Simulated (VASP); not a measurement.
A run of VASP 6.6.1 is set up as follows.

INCAR

```
PREC = Accurate ; ENCUT = 520
EDIFF = 1E-6 ; ISMEAR = 0
SIGMA = 0.01 ; LREAL = Auto
LASPH = True ; NELM = 80
ALGO = Normal ; ISIF = 2
LWAVE = False ; LCHARG = False
GGA = PE ; NBANDS = 86
KPAR = 4
```

The input KPOINTS:

```
regular mesh
0
Gamma
  4 4 4
```

POSCAR

```
CsPb2Br5
1.0
   -4.3030675646      4.3030675646      8.0338669996
    4.3030675646     -4.3030675646      8.0338669996
    4.3030675646      4.3030675646     -8.0338669996
Cs Pb Br
2 4 10
Direct
    0.7500000000      0.7500000000      0.0000000000
    0.2500000000      0.2500000000      0.0000000000
    0.6693170428      0.8306829572      0.5000000000
    0.3306829572      0.1693170428      0.5000000000
    0.8306829572      0.3306829572      0.1613659143
    0.1693170428      0.6693170428      0.8386340857
    0.5000000000      0.5000000000      0.0000000000
    0.0000000000      0.0000000000      0.0000000000
    0.7229439910      0.5299899939      0.5000000000
    0.2770560090      0.4700100061      0.5000000000
    0.0299899939      0.2229439910      0.5000000000
    0.9700100061      0.7770560090      0.5000000000
    0.5299899939      0.0299899939      0.8070460030
    0.4700100061      0.9700100061      0.1929539970
    0.2229439910      0.7229439910      0.1929539970
    0.7770560090      0.2770560090      0.8070460030
```

Potentials or basis: VASP PAW PBE potentials, release 64 (Cs_sv, Pb_d, Br).

Launch:

```bash
$ cat potpaw_PBE.64/Cs_sv/POTCAR potpaw_PBE.64/Pb_d/POTCAR potpaw_PBE.64/Br/POTCAR > POTCAR
$ mpirun -np 4 vasp_std > vasp.out
```

(1) Estimate the band gap on the k mesh.

(2) What does it give for the pressure?

(3) Estimate the largest force.

Results:

(1) 3.08 eV (least direct gap 3.17 eV).

(2) 0.0 GPa.

(3) 0.003 eV/Å.

Caveat: spin-orbit coupling is left out, which moves the levels of the heavy elements.

The PBE single point behind this (16 atoms in its input) took 7 min (wall time) on 4 MPI ranks of Intel Xeon 6975P-C (Granite Rapids). The host was shared with other jobs.
